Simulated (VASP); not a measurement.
Runs of VASP 6.6.1 on ZnPt3. The structure is that of space group Pm-3m (No. 221), or close to it. The cells are those of the table. 

```tsv
task	level	potentials or basis	cell	gap on the mesh (eV)	pressure (GPa)	relaxed volume (Å³/atom)
relaxation of cell and atoms	BLYP+D3(BJ)	VASP PAW PBE potentials, release 64 (Zn, Pt)	relaxed from a = 3.893 Å, 4 atoms	none	0.0	14.93
relaxation of cell and atoms	LDA	VASP PAW LDA potentials, release 64 (Zn, Pt)	relaxed from a = 3.893 Å, 4 atoms	none	0.0	14.31
single point	PBEsol	VASP PAW PBE potentials, release 64 (Zn, Pt)	a = 3.877 Å, 4 atoms	none	-0.1	-
single point	LDA	VASP PAW LDA potentials, release 64 (Zn, Pt)	a = 3.849 Å, 4 atoms	none	(a)	-
```

Alike in all rows: no spin polarisation; k mesh 6 × 6 × 6; cutoff (eV) 500; smearing fermi-dirac 0.15 eV.

Q: Estimate the missing entries.

A: (a) 0.9.

Caveats: spin-orbit coupling is left out, which moves the levels of the heavy elements; the PAW data sets were made with another functional, which shifts forces and pressure a little (at least some runs); the dispersion term is far too large for a dense solid, which distorts pressure and volume (at least some runs).

A k mesh can miss the band edges, and the runs leave out spin-orbit coupling on Pt.

A gap of «none» marks levels without a gap at the run's occupations.

Wall-clock times with 4 atoms in the input: PBEsol single point, 28 s; LDA single point, 44 s; LDA cell relaxation, 83 s; BLYP+D3(BJ) cell relaxation, 2.3 min. They ran on one MPI rank of Intel Xeon (Emerald Rapids) or Intel Xeon 8481C. Launch command: `mpirun -np 1 vasp_std > vasp.out`. This isn't a like-for-like benchmark. The hosts were shared, so the times are rough.
